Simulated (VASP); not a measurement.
LaP, 2 atoms in the cell. It takes space group Fm-3m (No. 225, cubic). Conventional cell: a = 6.025 Å, b = 6.025 Å, c = 6.025 Å, α = 90.00°, β = 90.00°, γ = 90.00°. La (site symmetry m-3m) has 6 P at 3.01 Å within 4.0 Å. P (site symmetry m-3m) has 6 La at 3.01 Å within 4.0 Å. 

| Item | Value |
| --- | --- |
| Program | VASP 6.6.1 |
| Task | single point |
| Functional | r2SCAN |
| Potentials or basis | VASP PAW PBE potentials, release 64 (La, P) |
| Cutoff | 550 eV |
| k mesh | 7 × 7 × 7 |
| Occupations | methfessel-paxton, width 0.1 eV |
| Spin | no spin polarisation |
| Dipole correction | no |
| Further INCAR settings | ALGO = Normal; EDIFF = 1e-06; NBANDS = 15 |

Potentials or basis: VASP PAW PBE potentials, release 64 (La, P).

Run with:

```console
$ cat potpaw_PBE.64/La/POTCAR potpaw_PBE.64/P/POTCAR > POTCAR
$ cp INCAR.step1 INCAR
$ mpirun -np 1 vasp_std > vasp.out
$ cp INCAR.step2 INCAR
$ mpirun -np 1 vasp_std > vasp.out
```

Hardware: 1 thread of Intel Xeon 8481C (shared host).

**Question.** How long does it take, and how much memory?

**Answer.** Run time: 92 s on 1 thread of Intel Xeon 8481C (shared host), peak memory 0.24 GiB. Counts: k points 20.
